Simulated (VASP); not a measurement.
# B3Ir (I4/mmm) in VASP: single point with PBE

Aim: the single point of B3Ir with PBE.

Program: VASP 6.6.1. These are calculated values, not measurements. Logs are shortened: lines on timing, memory, paths and dates and some standing lists are left out, and cuts for length are marked.

### 1 The cell of the first run

The structure is tetragonal, space group I4/mmm (No. 139). Conventional cell: a = 3.222 Å, b = 3.222 Å, c = 6.502 Å, α = 90.00°, β = 90.00°, γ = 90.00°. Within 3.0 Å of B (site symmetry 4/mmm) lie 4 Ir at 2.28 Å and 8 B at 2.29 Å. B (site symmetry -4m2) has 8 B at 2.28 to 2.29 Å and 4 Ir at 2.29 Å within 3.0 Å. Within 3.0 Å of Ir (site symmetry 4/mmm) lie 12 B at 2.28 to 2.29 Å.

### 2 Single point, PBE

INCAR reads:

```
  PREC = Accurate
  ENCUT = 500
  EDIFF = 1E-6
  ISMEAR = 0
  SIGMA = 0.1
  LREAL = False
  LASPH = True
  NELM = 120
  ALGO = Normal
  ISIF = 2
  LWAVE = False
  LCHARG = False
  GGA = PE
  NBANDS = 17
  GGA_COMPAT = False
```

KPOINTS reads:

```
Automatic mesh
0
Gamma
  8 8 8
```

POSCAR reads:

```
B3Ir
1.0
   -1.6111771025      1.6111771025      3.2508822468
    1.6111771025     -1.6111771025      3.2508822468
    1.6111771025      1.6111771025     -3.2508822468
B Ir
3 1
Direct
    0.5000000000      0.5000000000      0.0000000000
    0.2500000000      0.7500000000      0.5000000000
    0.7500000000      0.2500000000      0.5000000000
    0.0000000000      0.0000000000      0.0000000000
```

Potentials or basis: VASP PAW PBE potentials, release 64 (B, Ir).

Command:

```console
$ cat potpaw_PBE.64/B/POTCAR potpaw_PBE.64/Ir/POTCAR > POTCAR
$ mpirun -np 1 vasp_std > vasp.out
```

OUTCAR:

```text
PREC = Accurate
   ENCUT = 500
   EDIFF = 1E-6
   ISMEAR = 0
   LREAL = False
   LASPH = True
   NELM = 120
   ISIF = 2
   GGA = PE

 ion  position               nearest neighbor table
   1  0.500  0.500  0.000-   4 2.28   4 2.28   4 2.28   4 2.28
   2  0.250  0.750  0.500-   4 2.29   4 2.29   4 2.29   4 2.29
   3  0.750  0.250  0.500-   4 2.29   4 2.29   4 2.29   4 2.29
   4  0.000  0.000  0.000-   1 2.28   1 2.28   1 2.28   1 2.28   3 2.29   3 2.29   2 2.29   2 2.29
                             3 2.29   2 2.29   3 2.29   2 2.29

  LATTYP: Found a body centered tetragonal cell.
 ALAT       =     3.2223542050
 C/A-ratio  =     2.0177063352

  Lattice vectors:

 A1 = (  -1.6111771025,   1.6111771025,   3.2508822468)
 A2 = (   1.6111771025,  -1.6111771025,   3.2508822468)
 A3 = (   1.6111771025,   1.6111771025,  -3.2508822468)

Analysis of symmetry for initial positions (statically):
=====================================================================
 Subroutine PRICEL returns:
 Original cell was already a primitive cell.

 Routine SETGRP: Setting up the symmetry group for a
 body centered tetragonal supercell.

 Subroutine GETGRP returns: Found 16 space group operations
 (whereof 16 operations were pure point group operations)
 out of a pool of 16 trial point group operations.

The static configuration has the point symmetry D_4h.

Analysis of symmetry for dynamics (positions and initial velocities):
=====================================================================
 Subroutine PRICEL returns:
 Original cell was already a primitive cell.

 Routine SETGRP: Setting up the symmetry group for a
 body centered tetragonal supercell.

 Subroutine GETGRP returns: Found 16 space group operations
 (whereof 16 operations were pure point group operations)
 out of a pool of 16 trial point group operations.

The dynamic configuration has the point symmetry D_4h.

 Subroutine INISYM returns: Found 16 space group operations
 (whereof 16 operations are pure point group operations),
 and found     1 'primitive' translations

----------------------------------------------------------------------------------------

                                     Primitive cell

  volume of cell :      33.7558
[... 91 lines left out ...]
   ENCUT  =  500.0 eV  36.75 Ry    6.06 a.u.   7.24  7.24  7.24*2*pi/ulx,y,z
   NELM   =    120;   NELMIN=  2; NELMDL= -5     # of ELM steps
   EDIFF  = 0.1E-05   stopping-criterion for ELM
   LREAL  =      F    real-space projection
   EDIFFG = 0.1E-04   stopping-criterion for IOM
   NSW    =      0    number of steps for IOM
   IBRION =     -1    ionic relax: 0-MD 1-quasi-New 2-CG
   NFREE  =      0    steps in history (QN), initial steepest desc. (CG)
   ISIF   =      2    stress and relaxation
   ISYM   =      2    0-nonsym 1-usesym 2-fastsym
   POTIM  = 0.5000    time-step for ionic-motion
   TEBEG  =    0.0;   TEEND  =   0.0 temperature during run
   PSTRESS=    0.0 pullay stress
   NELECT =      18.0000    total number of electrons
   NUPDOWN=      -1.0000    fix difference up-down
   EMIN   =  10.00;   EMAX   =-10.00  energy-range for DOS
   EFERMI =   0.00;   METHOD = LEGACY
   ISMEAR =     0;   SIGMA  =   0.10  broadening in eV -4-tet -1-fermi 0-gaus
   EFERMI_NEDOS =   21; number of points for ismear=-14 and -15
   IALGO  =     38    algorithm
   IMIX   =      4    mixing-type and parameters
     AMIX     =   0.40;   BMIX     =  1.00
     AMIX_MAG =   1.60;   BMIX_MAG =  1.00
  volume/ion in A,a.u.               =       8.44        56.95
  Fermi-wavevector in a.u.,A,eV,Ry     =   1.327546  2.508699 23.978631  1.762380
  Thomas-Fermi vector in A             =   2.456851
   LORBIT       =      0    0 simple, 1 ext, 2 COOP (PROOUT), +10 PAW based schemes
   GGA     = PE    functional components
   LHFCALC =     F    Hartree Fock is set to
   AEXX    =    0.0000 exact exchange contribution
   IVDW    =     0    specifies the selected vdW correction
   LEPSILON=     F    determine dielectric tensor
   LRPA    =     F    only Hartree local field effects (RPA)
 non-spin polarized calculation
 Gauss-broadening in eV      SIGMA  =   0.10
  energy-cutoff  :      500.00
  volume of cell :       33.76
 maximum number of plane-waves:       880
 NGX is ok and might be reduce to    30

 number of electron      17.9999999 magnetization

 Free energy of the ion-electron system (eV)
  ---------------------------------------------------
  ext. energy  EPLUGINS =         0.00000000
  ---------------------------------------------------
  free energy    TOTEN  =       -25.39621033 eV

  energy without entropy =      -25.39161772  energy(sigma->0) =      -25.39391402

 E-fermi :  10.6053     XC(G=0): -13.1573

 val. band max:       10.5092045903   @ k =   0.1250  -0.0000   0.0000
 cond. band min:      10.6154975861   @ k =  -0.1250   0.3750   0.1250
 fundamental gap:      0.1062929958
 Fermi energy:        10.6052941615

 k-point     1 :       0.0000    0.0000    0.0000
  band No.  band energies     occupation
      1      -5.7452      2.00000
      2       2.7940      2.00000
      3       3.1754      2.00000
      4       3.2697      2.00000
      5       3.2697      2.00000
      6       5.0714      2.00000
[... 457 lines left out ...]
      4       2.2207      2.00000
      5       3.9885      2.00000
      6       4.3373      2.00000
[... 9 lines left out ...]
     16      17.7381      0.00000
     17      18.0368      0.00000

 [... further k-points ...]

------------------------ aborting loop because EDIFF is reached ----------------------------------------

  FORCE on cell =-STRESS in cart. coord.  units (eV):
  Direction    XX          YY          ZZ          XY          YZ          ZX
  --------------------------------------------------------------------------------------
  -------------------------------------------------------------------------------------
  Total        0.2619436      0.2619436      0.1545455      0.0000000     -0.0000000     -0.0000000
  in kB       12.4328444     12.4328444      7.3353207      0.0000000     -0.0000000     -0.0000000
  external PRESSURE =      10.7336698 kB  Pullay stress =       0.0000000 kB

 VOLUME and BASIS-vectors are now :
 -----------------------------------------------------------------------------
  energy-cutoff  :      500.00
  volume of cell :       33.76
      direct lattice vectors                 reciprocal lattice vectors
    -1.611177102  1.611177102  3.250882247     0.000000000  0.310332116  0.153804402
     1.611177102 -1.611177102  3.250882247     0.310332116  0.000000000  0.153804402
     1.611177102  1.611177102 -3.250882247     0.310332116  0.310332116  0.000000000

 POSITION                                       TOTAL-FORCE (eV/Angst)
 -----------------------------------------------------------------------------------
      0.00000      0.00000      3.25088        -0.000000      0.000000     -0.000000
      1.61118      0.00000      1.62544         0.000000     -0.000000      0.000000
      0.00000      1.61118      1.62544        -0.000000     -0.000000      0.000000
      0.00000      0.00000      0.00000        -0.000000      0.000000     -0.000000
 -----------------------------------------------------------------------------------
    total drift:                               -0.000000      0.000000      0.000000

  FREE ENERGIE OF THE ION-ELECTRON SYSTEM (eV)
  ---------------------------------------------------
  free  energy   TOTEN  =       -25.3962103253 eV

  energy  without entropy=      -25.3916177236  energy(sigma->0) =      -25.39391402
```

OSZICAR:

```text
N       E                     dE             d eps       ncg     rms          rms(c)
DAV:   1     0.795561931417E+02    0.79556E+02   -0.79371E+03  2030   0.968E+02
DAV:   2    -0.227276855683E+02   -0.10228E+03   -0.91109E+02  2297   0.228E+02
DAV:   3    -0.270273528581E+02   -0.42997E+01   -0.41737E+01  2454   0.470E+01
DAV:   4    -0.270933148885E+02   -0.65962E-01   -0.65564E-01  2563   0.541E+00
DAV:   5    -0.270942046932E+02   -0.88980E-03   -0.88921E-03  2418   0.707E-01    0.280E+01
DAV:   6    -0.257421043468E+02    0.13521E+01   -0.71901E+00  2623   0.325E+01    0.909E+00
DAV:   7    -0.254417916440E+02    0.30031E+00   -0.12586E+00  2576   0.152E+01    0.678E+00
DAV:   8    -0.253989490116E+02    0.42843E-01   -0.41191E-02  2539   0.215E+00    0.127E+00
DAV:   9    -0.253961824684E+02    0.27665E-02   -0.61483E-03  2972   0.932E-01    0.661E-02
DAV:  10    -0.253962115499E+02   -0.29081E-04   -0.36678E-04  2493   0.177E-01    0.346E-02
DAV:  11    -0.253962109595E+02    0.59038E-06   -0.10605E-05  2765   0.405E-02    0.123E-02
DAV:  12    -0.253962103253E+02    0.63429E-06   -0.11144E-06  1325   0.114E-02
   1 F= -.25396210E+02 E0= -.25393914E+02  d E =-.459260E-02
```

stdout:

```text
POSCAR found type information on POSCAR B Ir
 POSCAR found :  2 types and       4 ions
 scaLAPACK will be used
 LDA part: xc-table for (Slater+PW92), standard interpolation
 POSCAR, INCAR and KPOINTS ok, starting setup
 FFT: planning ... GRIDC
 FFT: planning ... GRID_SOFT
 FFT: planning ... GRID
 WAVECAR not read
 entering main loop
```

It took 42 s on 1 thread of Intel Xeon (Emerald Rapids), shared host; peak memory 0.19 GiB.

What came out:

* Free energy: -25.3962 eV
* Pressure: 1.1 GPa
* Band gap on the k mesh: zero (bands 9 and 10 overlap by 0.81 eV)

Stress tensor (GPa, compression positive):
```
1.24 0.00 0.00
0.00 1.24 0.00
0.00 0.00 0.73
```

Caveat: spin-orbit coupling is left out, which moves the levels of the heavy elements.

The gap in the log of VASP goes by the Fermi energy; the results here count the filled bands.